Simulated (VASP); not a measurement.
# ZnSe (gw) (Imm2) in VASP: notebook, part 2 of 2

VASP 6.6.1. Earlier steps stand in the parts before.

## 3. Single point, PBEsol

INCAR reads:

```
PREC = Accurate ; ENCUT = 500
EDIFF = 1E-6 ; ISMEAR = 0
SIGMA = 0.01 ; LREAL = F
LASPH = T ; NELM = 120
ALGO = Normal ; ISIF = 2
LWAVE = F ; LCHARG = F
GGA = PS ; NBANDS = 16
GGA_COMPAT = F
```

KPOINTS reads:

```
regular mesh
0
Gamma
  4 4 4
```

POSCAR reads:

```
ZnSe
1.0
   -0.0243380764      2.8205311112      2.8448691876
    2.8205311112     -0.0243380764      2.8448691876
    2.7961930348      2.7961930348      0.0000000000
Zn Se
1 1
Direct
   -0.0014418198     -0.0014418198      0.0014418198
    0.2514418198      0.2514418198      0.2485581802
```

Potentials or basis: VASP PAW PBE potentials, release 64 (Zn, Se).

Run with:

```console
cat potpaw_PBE.64/Zn/POTCAR potpaw_PBE.64/Se/POTCAR > POTCAR
mpirun -np 1 vasp_std > vasp.out
```

OUTCAR:

```text
PREC = Accurate
   ENCUT = 500
   EDIFF = 1E-6
   ISMEAR = 0
   LREAL = F
   LASPH = T
   NELM = 120
   ISIF = 2
   GGA = PS

 ion  position               nearest neighbor table
   1  0.999  0.999  0.001-   2 2.45   2 2.45   2 2.45   2 2.45
   2  0.251  0.251  0.249-   1 2.45   1 2.45   1 2.45   1 2.45

  LATTYP: Found a body centered orthorhombic cell.
 ALAT       =     3.9544141128
 B/A-ratio  =     1.0174080087
 C/A-ratio  =     1.4388322044

  Lattice vectors:

 A1 = (   0.0243380764,  -2.8205311112,  -2.8448691876)
 A2 = (  -0.0243380764,   2.8205311112,  -2.8448691876)
 A3 = (   2.8205311112,  -0.0243380764,   2.8448691876)

Analysis of symmetry for initial positions (statically):
=====================================================================
 Subroutine PRICEL returns:
 Original cell was already a primitive cell.

 Routine SETGRP: Setting up the symmetry group for a
 body centered orthorhombic supercell.

 Subroutine GETGRP returns: Found  4 space group operations
 (whereof  4 operations were pure point group operations)
 out of a pool of  8 trial point group operations.
[... 154 lines left out ...]

  energy without entropy =       -6.69860530  energy(sigma->0) =       -6.69860530

 E-fermi :   1.7156     XC(G=0):  -9.5385

 val. band max:        1.6319933527   @ k =   0.0000   0.0000   0.0000
 cond. band min:       2.7428274874   @ k =   0.0000   0.0000   0.0000
 fundamental gap:      1.1108341347
 Fermi energy:         1.7156351533

 k-point     1 :       0.0000    0.0000    0.0000
  band No.  band energies     occupation
      1     -11.7484      2.00000
      2      -5.0412      2.00000
      3      -5.0411      2.00000
      4      -5.0328      2.00000
      5      -4.6664      2.00000
      6      -4.6645      2.00000
[... 319 lines left out ...]
      3      -4.8334      2.00000
      4      -4.7030      2.00000
      5      -4.6953      2.00000
      6      -4.3560      2.00000
[... 8 lines left out ...]
     15      15.3403      0.00000
     16      15.6126      0.00000

------------------------ aborting loop because EDIFF is reached ----------------------------------------

  FORCE on cell =-STRESS in cart. coord.  units (eV):
  Direction    XX          YY          ZZ          XY          YZ          ZX
  --------------------------------------------------------------------------------------
  -------------------------------------------------------------------------------------
  Total       -0.0232160     -0.0232160     -0.1153987      0.1933396      0.0000000      0.0000000
  in kB       -0.8218174     -0.8218174     -4.0849769      6.8439952      0.0000000      0.0000000
  external PRESSURE =      -1.9095372 kB  Pullay stress =       0.0000000 kB

 VOLUME and BASIS-vectors are now :
 -----------------------------------------------------------------------------
  energy-cutoff  :      500.00
  volume of cell :       45.26
      direct lattice vectors                 reciprocal lattice vectors
    -0.024338076  2.820531111  2.844869188    -0.175755006  0.175755006  0.175755006
     2.820531111 -0.024338076  2.844869188     0.175755006 -0.175755006  0.175755006
     2.796193035  2.796193035  0.000000000     0.178814550  0.178814550 -0.175755006

 POSITION                                       TOTAL-FORCE (eV/Angst)
 -----------------------------------------------------------------------------------
      2.79619      2.79619      5.68153        -0.000000     -0.000000     -0.000118
      1.39810      1.39810      1.43064         0.000000      0.000000      0.000118
 -----------------------------------------------------------------------------------
    total drift:                               -0.000002     -0.000002      0.000321

  FREE ENERGIE OF THE ION-ELECTRON SYSTEM (eV)
  ---------------------------------------------------
  free  energy   TOTEN  =        -6.6986052976 eV

  energy  without entropy=       -6.6986052976  energy(sigma->0) =       -6.69860530
```

OSZICAR:

```text
N       E                     dE             d eps       ncg     rms          rms(c)
DAV:   1     0.845744715141E+02    0.84574E+02   -0.88394E+03   576   0.125E+03
DAV:   2    -0.183538210646E+01   -0.86410E+02   -0.81258E+02   656   0.245E+02
DAV:   3    -0.697918369216E+01   -0.51438E+01   -0.51235E+01   680   0.593E+01
DAV:   4    -0.702058272728E+01   -0.41399E-01   -0.41393E-01   744   0.564E+00
DAV:   5    -0.702077225965E+01   -0.18953E-03   -0.18953E-03   712   0.347E-01    0.472E+00
DAV:   6    -0.672286767075E+01    0.29790E+00   -0.64285E-01   792   0.269E+01    0.369E+00
DAV:   7    -0.670119278427E+01    0.21675E-01   -0.17136E-01   672   0.378E+00    0.160E+00
DAV:   8    -0.669869211233E+01    0.25007E-02   -0.42725E-03   752   0.682E-01    0.435E-01
DAV:   9    -0.669854880971E+01    0.14330E-03   -0.93237E-04   648   0.306E-01    0.667E-02
DAV:  10    -0.669861648736E+01   -0.67678E-04   -0.21938E-04   800   0.186E-01    0.216E-02
DAV:  11    -0.669860498002E+01    0.11507E-04   -0.39846E-05   776   0.896E-02    0.462E-03
DAV:  12    -0.669860529761E+01   -0.31759E-06   -0.65377E-06   776   0.173E-02
   1 F= -.66986053E+01 E0= -.66986053E+01  d E =-.364936E-34
```

stdout:

```text
POSCAR found type information on POSCAR ZnSe
 POSCAR found :  2 types and       2 ions
 scaLAPACK will be used
 -----------------------------------------------------------------------------
|                                                                             |
|                                                                             |
|     You enforced a specific xc type in the INCAR file but a different       |
|     I HOPE YOU KNOW WHAT YOU ARE DOING!                                     |
|                                                                             |
 -----------------------------------------------------------------------------

 LDA part: xc-table for (Slater+PW92), standard interpolation
 POSCAR, INCAR and KPOINTS ok, starting setup
 FFT: planning ... GRIDC
 FFT: planning ... GRID_SOFT
 FFT: planning ... GRID
 WAVECAR not read
 entering main loop
```

Wall time 16 s (1 thread of Intel Xeon 6975P-C, shared host); peak memory 0.17 GiB.

What came out:

```yaml
Free_energy: -6.6986 eV
Pressure: -0.2 GPa
Band_gap_on_the_k_mesh: 1.11 eV, direct
```

Levels at points of the mesh, in eV from the valence-band top:
| k point | band 7 | band 8 | band 9 | band 10 | band 11 | band 12 |
| --- | --- | --- | --- | --- | --- | --- |
| (0.00, 0.00, 0.00) | -0.10 | -0.09 | 0.00 | 1.11 | 5.54 | 5.65 |
| (0.50, 0.00, 0.00) | -5.41 | -0.97 | -0.86 | 2.43 | 6.21 | 6.32 |
| (0.50, 0.50, 0.00) | -4.93 | -2.36 | -2.17 | 2.73 | 3.37 | 10.53 |
| (0.00, 0.00, 0.50) | -5.38 | -0.98 | -0.98 | 2.31 | 6.15 | 6.18 |
| (0.50, 0.00, 0.50) | -4.88 | -2.32 | -2.31 | 2.73 | 3.26 | 10.56 |

Caveat: the k points lie up to 0.48 Å⁻¹ apart; the PAW data sets were made with another functional, which shifts forces and pressure a little. As with any semilocal functional, this PBEsol gap is likely too small.
